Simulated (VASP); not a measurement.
## Sn2TeAs2: single point with PBE

Sn2TeAs2:

```
Sn Te As
1.0
    -1.96855    3.80681    4.37525
     1.96855   -3.80681    4.37525
     1.96855    3.80681   -4.37525
Sn Te As
2 1 2
Direct
  0.68899 0.18899 0.50000
  0.31101 0.81101 0.50000
  0.00000 0.00000 0.00000
  0.29372 0.50000 0.79372
  0.70628 0.50000 0.20628
```

The cell was generated, and may not be a known phase.

```json
{
 "Program": "VASP 6.6.1",
 "Task": "single point",
 "Functional": "PBE",
 "Potentials or basis": "VASP PAW PBE potentials, release 64 (Sn_d, Te, As)",
 "Cutoff": "500 eV",
 "k mesh": "4 × 4 × 4",
 "Occupations": "gaussian, width 0.2 eV",
 "Spin": "no spin polarisation",
 "Dipole correction": "no",
 "Further INCAR settings": "ALGO = Normal; EDIFF = 1e-06; NBANDS = 30"
}
```

| Item | Value |
| --- | --- |
| Pressure | 0.0 GPa |
| Largest force | 0.057 eV/Å |
| Band gap on the k mesh | zero (bands 22 and 23 overlap by 0.92 eV) |

Forces on the atoms (eV/Å):
```
Sn   0.000  0.000  0.057
Sn   0.000  0.000 -0.057
Te   0.000  0.000  0.000
As   0.000 -0.011  0.000
As   0.000  0.011  0.000
```

Stress tensor (GPa, compression positive):
```
 0.02  0.00  0.00
 0.00 -0.07  0.00
 0.00  0.00  0.10
```

Levels at points of the mesh, in eV from the Fermi level:
```tsv
k point	band 20	band 21	band 22	band 23	band 24	band 25
(0.00, 0.00, 0.00)	-2.38	-0.59	-0.29	0.87	0.91	1.27
(0.50, 0.00, 0.00)	-1.34	-1.24	0.65	1.34	1.52	1.60
(0.00, 0.50, 0.00)	-1.72	-1.28	-0.12	0.22	0.58	0.84
(0.50, 0.50, 0.00)	-2.77	-1.47	-0.90	-0.02	0.94	1.13
(0.50, 0.50, 0.50)	-1.18	-0.11	0.07	0.39	1.26	1.37
```

Run time: 2.3 min on 1 thread of Intel Xeon 8481C, with other jobs on the host, peak memory 0.35 GiB.

Caveat: the k points lie up to 0.44 Å⁻¹ apart, too coarse for converged energies and pressures of a metal; spin-orbit coupling is left out, which moves the levels of the heavy elements.
